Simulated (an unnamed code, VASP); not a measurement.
SiS3: VASP beside the unnamed code

The input INCAR:

```
  PREC = Accurate
  ENCUT = 500
  EDIFF = 1E-7
  ISMEAR = 0
  SIGMA = 0.1
  LREAL = False
  LASPH = True
  NELM = 120
  ALGO = Normal
  ISIF = 3
  LWAVE = False
  LCHARG = False
  GGA = PE
  IBRION = 2
  NSW = 90
  EDIFFG = -0.04
  GGA_COMPAT = False
  NELMIN = 4
```

KPOINTS

```
regular mesh
0
Gamma
  3 3 3
```

POSCAR

```
SiS3
1.0
    3.0815832507      1.7791529192      5.1859466255
   -3.0815832507      1.7791529192      5.1859466255
    0.0000000000     -3.5583058386      5.1859466255
Si S
2 6
Direct
    0.5000000000      0.5000000000      0.5000000000
    0.0000000000      0.0000000000      0.0000000000
    0.1775000000      0.3225000000      0.7500000000
    0.7500000000      0.1775000000      0.3225000000
    0.3225000000      0.7500000000      0.1775000000
    0.8225000000      0.6775000000      0.2500000000
    0.2500000000      0.8225000000      0.6775000000
    0.6775000000      0.2500000000      0.8225000000
```

Input for the unnamed code:

```yaml
crystal:
  lattice:
    - [3.0815832507, 1.7791529192, 5.1859466255]
    - [-3.0815832507, 1.7791529192, 5.1859466255]
    - [0.0, -3.5583058386, 5.1859466255]
  atoms:
    - { symbol: Si, position: [0.5, 0.5, 0.5] }
    - { symbol: Si, position: [0.0, 0.0, 0.0] }
    - { symbol: S, position: [0.1775, 0.3225, 0.75] }
    - { symbol: S, position: [0.75, 0.1775, 0.3225] }
    - { symbol: S, position: [0.3225, 0.75, 0.1775] }
    - { symbol: S, position: [0.8225, 0.6775, 0.25] }
    - { symbol: S, position: [0.25, 0.8225, 0.6775] }
    - { symbol: S, position: [0.6775, 0.25, 0.8225] }
basis:
  ecutwfc: 420
kpoints:
  mp_grid: { grid: [3, 3, 3] }
hamiltonian:
  xc: pbe
scf:
  occupations: { method: gaussian, width: 0.1 }
  lower_state_search: "off"
output:
  forces: true
  stress: true
  eigenvalues: true
relax:
  adjacent_minimum: "off"
  f_tol: 0.04
  max_steps: 70
  cell: { stress_tol: 0.4 }
```

Alike in both runs: task relaxation of cell and atoms; functional PBE; k mesh 3 × 3 × 3; occupations gaussian, width 0.1 eV; no spin polarisation.

|  | VASP | unnamed code |
| --- | --- | --- |
| version | VASP 6.6.1 | unnamed code |
| potentials or method | VASP PAW PBE potentials, release 64 (Si, S), cutoff 500 eV | scalar-relativistic, plane waves, PAW |
| valence electrons in the cell | 44 | 44 |

```tsv
	VASP	unnamed code	unnamed code less VASP
gap on the k mesh at the Fermi level, each at its own relaxed structure (eV)	none	none	-
relaxed volume (Å³/atom)	17.34	17.38	+0.048
relaxed cell length with the largest relative difference (Å)	5.734	5.746	+0.0119
```

A gap of «none» marks a metal or a gap that the smearing closes.

The k mesh is coarse, so the values compare programs but aren't converged. Noted on VASP's run: the volume moved by over 15 %.
